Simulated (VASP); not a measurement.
# CdS (Fm-3m) in VASP: notebook

The runs below take CdS through elastic constants, with PBEsol, PBE.

All numbers are computed with VASP 6.6.1; they aren't measurements. Logs are shortened: lines on timing, memory, paths and dates and some standing lists are left out, and cuts for length are marked.

### Step 1. The cell of the first run

It takes space group Fm-3m (No. 225, cubic). Conventional cell: a = 5.506 Å, b = 5.506 Å, c = 5.506 Å, α = 90.00°, β = 90.00°, γ = 90.00°. Within 3.6 Å of Cd (site symmetry m-3m) lie 6 S at 2.75 Å. Within 3.6 Å of S (site symmetry m-3m) lie 6 Cd at 2.75 Å.

### Step 2. Elastic constants, PBEsol

File INCAR:

```
PREC = Accurate ; ENCUT = 600
EDIFF = 1E-8 ; ISMEAR = -1
SIGMA = 0.05 ; LREAL = F
LASPH = T ; NELM = 60
ALGO = Normal ; ISIF = 3
LWAVE = F ; LCHARG = T
GGA = PS ; NBANDS = 16
IBRION = 6 ; NFREE = 2
POTIM = 0.015 ; NSW = 1
```

File KPOINTS:

```
regular mesh
0
Gamma
  6 6 6
```

File POSCAR:

```
CdS
1.0
    0.0000000000      2.7532440000      2.7532440000
    2.7532440000      0.0000000000      2.7532440000
    2.7532440000      2.7532440000      0.0000000000
Cd S
1 1
Direct
    0.0000000000      0.0000000000      0.0000000000
    0.5000000000      0.5000000000      0.5000000000
```

Potentials or basis: VASP PAW PBE potentials, release 64 (Cd, S).

Started as:

```bash
$ cat potpaw_PBE.64/Cd/POTCAR potpaw_PBE.64/S/POTCAR > POTCAR
$ mpirun -np 1 vasp_std > vasp.out
```

OUTCAR:

```text
PREC = Accurate
   ENCUT = 600
   EDIFF = 1E-8
   ISMEAR = -1
   LREAL = F
   LASPH = T
   NELM = 60
   ISIF = 3
   GGA = PS
   IBRION = 6
   NFREE = 2
   POTIM = 0.015
   NSW = 1

 ion  position               nearest neighbor table
   1  0.000  0.000  0.000-   2 2.75   2 2.75   2 2.75   2 2.75   2 2.75   2 2.75
   2  0.500  0.500  0.500-   1 2.75   1 2.75   1 2.75   1 2.75   1 2.75   1 2.75

  LATTYP: Found a face centered cubic cell.
 ALAT       =     5.5064880000

  Lattice vectors:

 A1 = (   0.0000000000,   2.7532440000,   2.7532440000)
 A2 = (   2.7532440000,   0.0000000000,   2.7532440000)
 A3 = (   2.7532440000,   2.7532440000,   0.0000000000)

Analysis of symmetry for initial positions (statically):
=====================================================================
 Subroutine PRICEL returns:
 Original cell was already a primitive cell.

 Routine SETGRP: Setting up the symmetry group for a
 face centered cubic supercell.

 Subroutine GETGRP returns: Found 48 space group operations
 (whereof 48 operations were pure point group operations)
 out of a pool of 48 trial point group operations.

The static configuration has the point symmetry O_h .

Analysis of symmetry for dynamics (positions and initial velocities):
=====================================================================
 Subroutine PRICEL returns:
 Original cell was already a primitive cell.

 Routine SETGRP: Setting up the symmetry group for a
 face centered cubic supercell.

 Subroutine GETGRP returns: Found 48 space group operations
 (whereof 48 operations were pure point group operations)
 out of a pool of 48 trial point group operations.

The dynamic configuration has the point symmetry O_h .

 Subroutine INISYM returns: Found 48 space group operations
 (whereof 48 operations are pure point group operations),
 and found     1 'primitive' translations

----------------------------------------------------------------------------------------

                                     Primitive cell

  volume of cell :      41.7411

  direct lattice vectors                    reciprocal lattice vectors
     0.000000000  2.753244000  2.753244000    -0.181603955  0.181603955  0.181603955
     2.753244000  0.000000000  2.753244000     0.181603955 -0.181603955  0.181603955
     2.753244000  2.753244000  0.000000000     0.181603955  0.181603955 -0.181603955

  length of vectors
     3.893675005  3.893675005  3.893675005     0.314547277  0.314547277  0.314547277

  position of ions in fractional coordinates (direct lattice)
     0.000000000  0.000000000  0.000000000
     0.500000000  0.500000000  0.500000000

  ion indices of the primitive-cell ions
   primitive index   ion index
                 1           1
                 2           2

----------------------------------------------------------------------------------------

 KPOINTS: regular mesh

Automatic generation of k-mesh.
 Grid dimensions read from file:
 generate k-points for:    6    6    6

 Generating k-lattice:

  Cartesian coordinates                     Fractional coordinates (reciprocal lattice)
    -0.030267326  0.030267326  0.030267326     0.166666667  0.000000000  0.000000000
     0.030267326 -0.030267326  0.030267326     0.000000000  0.166666667  0.000000000
     0.030267326  0.030267326 -0.030267326     0.000000000  0.000000000  0.166666667

  Length of vectors
     0.052424546  0.052424546  0.052424546

  Shift w.r.t. Gamma in fractional coordinates (k-lattice)
     0.000000000  0.000000000  0.000000000

 Subroutine IBZKPT returns following result:
 ===========================================

 Found     16 irreducible k-points:

 Following reciprocal coordinates:
            Coordinates               Weight
  0.000000  0.000000  0.000000      1.000000
  0.166667  0.000000  0.000000      8.000000
[... 38 lines left out ...]
   ISIF   =      3    stress and relaxation
   ISYM   =      2    0-nonsym 1-usesym 2-fastsym
   POTIM  = 0.0150    time-step for ionic-motion
   TEBEG  =    0.0;   TEEND  =   0.0 temperature during run
   PSTRESS=    0.0 pullay stress
   NELECT =      18.0000    total number of electrons
   NUPDOWN=      -1.0000    fix difference up-down
   EMIN   =  10.00;   EMAX   =-10.00  energy-range for DOS
   EFERMI =   0.00;   METHOD = LEGACY
   ISMEAR =    -1;   SIGMA  =   0.05  broadening in eV -4-tet -1-fermi 0-gaus
   EFERMI_NEDOS =   21; number of points for ismear=-14 and -15
   IALGO  =     38    algorithm
   IMIX   =      4    mixing-type and parameters
     AMIX     =   0.40;   BMIX     =  1.00
     AMIX_MAG =   1.60;   BMIX_MAG =  1.00
  volume/ion in A,a.u.               =      20.87       140.84
  Fermi-wavevector in a.u.,A,eV,Ry     =   1.236833  2.337275 20.813583  1.529755
  Thomas-Fermi vector in A             =   2.371425
   LORBIT       =      0    0 simple, 1 ext, 2 COOP (PROOUT), +10 PAW based schemes
   GGA     = PS    functional components
   LHFCALC =     F    Hartree Fock is set to
   AEXX    =    0.0000 exact exchange contribution
   IVDW    =     0    specifies the selected vdW correction
   LEPSILON=     F    determine dielectric tensor
   LRPA    =     F    only Hartree local field effects (RPA)
 finite differences with symmetry
 non-spin polarized calculation
  energy-cutoff  :      600.00
  volume of cell :       41.74
 maximum number of plane-waves:      1411
   NGX = 15   NGY = 15   NGZ = 15

--------------------------------------- Ionic step        1  -------------------------------------------

 number of electron      17.9999999 magnetization

 Free energy of the ion-electron system (eV)
  ---------------------------------------------------
  ext. energy  EPLUGINS =         0.00000000
  ---------------------------------------------------
  free energy    TOTEN  =        -6.61325579 eV

  energy without entropy =       -6.60982658  energy(sigma->0) =       -6.61154119

------------------------ aborting loop because EDIFF is reached ----------------------------------------

  FORCE on cell =-STRESS in cart. coord.  units (eV):
  Direction    XX          YY          ZZ          XY          YZ          ZX
  --------------------------------------------------------------------------------------
  -------------------------------------------------------------------------------------
  Total       -1.0348525     -1.0348525     -1.0348525     -0.0000000      0.0000000     -0.0000000
  in kB      -39.7214348    -39.7214348    -39.7214348     -0.0000000      0.0000000     -0.0000000
  external PRESSURE =     -39.7214348 kB  Pullay stress =       0.0000000 kB
[... 89 lines left out ...]
  FREE ENERGIE OF THE ION-ELECTRON SYSTEM (eV)
  ---------------------------------------------------
  free  energy   TOTEN  =        -6.6256068426 eV

  energy  without entropy=       -6.6223161894  energy(sigma->0) =       -6.62396152

[... ionic steps 4 to 14 ...]

--------------------------------------- Ionic step       15  -------------------------------------------

 number of electron      17.9999999 magnetization

------------------------ aborting loop because EDIFF is reached ----------------------------------------
[... 67 lines left out ...]
--------------------------------------- Ionic step       17  -------------------------------------------

 number of electron      17.9999999 magnetization

 Free energy of the ion-electron system (eV)
  ---------------------------------------------------
  ext. energy  EPLUGINS =         0.00000000
  ---------------------------------------------------
  free energy    TOTEN  =        -6.61313394 eV

  energy without entropy =       -6.60971317  energy(sigma->0) =       -6.61142356

 E-fermi :   2.7339     XC(G=0): -10.5078

 val. band max:        2.6125829543   @ k =   0.5000   0.0000   0.0000
 cond. band min:       2.7503383006   @ k =   0.5000   0.5000   0.0000
 fundamental gap:      0.1377553462
 Fermi energy:         2.7339093781

 k-point     1 :       0.0000    0.0000    0.0000
  band No.  band energies     occupation
      1     -10.0707      2.00000
      2      -4.9366      2.00000
      3      -4.9361      2.00000
      4      -4.9343      2.00000
      5      -4.9343      2.00000
      6      -4.9341      2.00000
[... 433 lines left out ...]
      3      -5.0493      2.00000
      4      -4.8719      2.00000
      5      -4.7282      2.00000
      6      -4.4615      2.00000
[... 8 lines left out ...]
     15      14.6824      0.00000
     16      18.0640      0.00000

 [... further k-points ...]

------------------------ aborting loop because EDIFF is reached ----------------------------------------

  FORCE on cell =-STRESS in cart. coord.  units (eV):
  Direction    XX          YY          ZZ          XY          YZ          ZX
  --------------------------------------------------------------------------------------
  -------------------------------------------------------------------------------------
  Total       -1.0296466     -1.0349880     -1.0349880     -0.0000000      0.0000000      0.0000000
  in kB      -39.5216135    -39.7266349    -39.7266349     -0.0000000      0.0000000      0.0000000
  external PRESSURE =     -39.6582944 kB  Pullay stress =       0.0000000 kB
[... 17 lines left out ...]
  FREE ENERGIE OF THE ION-ELECTRON SYSTEM (eV)
  ---------------------------------------------------
  free  energy   TOTEN  =        -6.6131339412 eV

  energy  without entropy=       -6.6097131709  energy(sigma->0) =       -6.61142356

 INTERNAL STRAIN TENSORS FROM STRAINED CELLS
 ============================================

 INTERNAL STRAIN TENSOR FOR ION    1 for displacements in x,y,z  (eV/Angst):
          X           Y           Z          XY          YZ          ZX
  --------------------------------------------------------------------------------
  x     0.00000     0.00000     0.00000    -0.00000    -0.00000    -0.00000
  y     0.00000    -0.00000    -0.00000    -0.00000    -0.00000     0.00000
  z    -0.00000    -0.00000    -0.00000     0.00000    -0.00000    -0.00000

 INTERNAL STRAIN TENSORS FROM DISPLACED ATOMS
 ============================================

 INTERNAL STRAIN TENSOR FOR ION    1 for displacements in x,y,z  (eV/Angst):
          X           Y           Z          XY          YZ          ZX
  --------------------------------------------------------------------------------
  x     0.00000     0.00000     0.00000     0.00000     0.00000     0.00000
  y     0.00000     0.00000     0.00000     0.00000     0.00000     0.00000
  z     0.00000     0.00000     0.00000     0.00000     0.00000     0.00000

 INTERNAL STRAIN TENSOR FOR ION    2 for displacements in x,y,z  (eV/Angst):
          X           Y           Z          XY          YZ          ZX
  --------------------------------------------------------------------------------
  x     0.00000     0.00000     0.00000     0.00000     0.00000     0.00000
  y     0.00000     0.00000     0.00000     0.00000     0.00000     0.00000
  z     0.00000     0.00000     0.00000     0.00000     0.00000     0.00000

 Eigenvectors and eigenvalues of the dynamical matrix
 ----------------------------------------------------

   1 f  =    3.259946 THz    20.482846 2PiTHz  108.740099 cm-1    13.482048 meV
             X         Y         Z           dx          dy          dz
      0.000000  0.000000  0.000000    -0.471698    0.000000    0.000000
      2.753244  2.753244  2.753244     0.881760    0.000000    0.000000
[... 21 lines left out ...]
   6 f/i=    0.002170 THz     0.013637 2PiTHz    0.072399 cm-1     0.008976 meV
             X         Y         Z           dx          dy          dz
      0.000000  0.000000  0.000000    -0.844031    0.255173   -0.000000
      2.753244  2.753244  2.753244    -0.451515    0.136505    0.000000

--------------------------------------------------------------------------------------------------------

 ELASTIC MODULI CONTR FROM IONIC RELAXATION (kBar)
 Direction    XX          YY          ZZ          XY          YZ          ZX
 --------------------------------------------------------------------------------
 XX           0.0000      0.0000      0.0000      0.0000      0.0000      0.0000
 YY           0.0000      0.0000      0.0000      0.0000      0.0000      0.0000
 ZZ           0.0000      0.0000      0.0000      0.0000      0.0000      0.0000
 XY           0.0000      0.0000      0.0000      0.0000      0.0000      0.0000
 YZ           0.0000      0.0000      0.0000      0.0000      0.0000      0.0000
 ZX           0.0000      0.0000      0.0000      0.0000      0.0000      0.0000
 --------------------------------------------------------------------------------

 TOTAL ELASTIC MODULI (kBar)
 Direction    XX          YY          ZZ          XY          YZ          ZX
 --------------------------------------------------------------------------------
 XX        1050.2142    504.7857    504.7857      0.0000     -0.0000      0.0000
 YY         504.7857   1050.2142    504.7857     -0.0000      0.0000     -0.0000
 ZZ         504.7857    504.7857   1050.2142      0.0000     -0.0000      0.0000
 XY           0.0000     -0.0000      0.0000    320.8399      0.0000      0.0000
 YZ          -0.0000      0.0000     -0.0000      0.0000    320.8399      0.0000
 ZX           0.0000     -0.0000      0.0000      0.0000      0.0000    320.8399
 --------------------------------------------------------------------------------
```

Wall time 4.7 min (1 thread of AMD EPYC 7R13 (Zen 3), shared host); peak memory 0.22 GiB.

What came out:

| Item | Value |
| --- | --- |
| Elastic constants C11, C12, C44 | 101, 47, 32 GPa |
| Voigt bulk modulus | 65 GPa |
| Highest phonon frequency at Γ, LO-TO splitting left out | 109 cm⁻¹ |

Phonon frequencies in cm⁻¹ (negative: imaginary):
```tsv
q point	frequencies
(0.000, 0.000, 0.000)	0 0 0 109 109 109
```

Elastic tensor in Voigt notation (GPa, in the Cartesian axes of the cell as first typed):
```
101  47  47   0   0   0
 47 101  47   0   0   0
 47  47 101   0   0   0
  0   0   0  32   0   0
  0   0   0   0  32   0
  0   0   0   0   0  32
```

Clamped-ion elastic tensor (GPa):
```
101  47  47   0   0   0
 47 101  47   0   0   0
 47  47 101   0   0   0
  0   0   0  32   0   0
  0   0   0   0  32   0
  0   0   0   0   0  32
```

Pressure term: the cell is under a tension of 4.0 GPa (a pressure of −4.0 GPa), the mean of the first three numbers on OUTCAR's first "in kB" line. VASP's IBRION = 6 tables leave the pressure out of the nine constants of the upper-left block (C11, C12, …, C33). This is a convention, and it matters only for a stressed cell: the moduli and the test of stability need the slopes of stress against strain, which include it. So 4.0 GPa was taken from those nine, and the others, such as C44, are unchanged. That makes C11 101 GPa in place of 105, and the Voigt bulk modulus 65 GPa in place of 69. The table in the OUTCAR excerpt is as VASP printed it.

Caveat: the cell is under stress, which shifts elastic constants; the PAW data sets were made with another functional, which shifts forces and pressure a little.

(Part 1 of 2 ends here.)
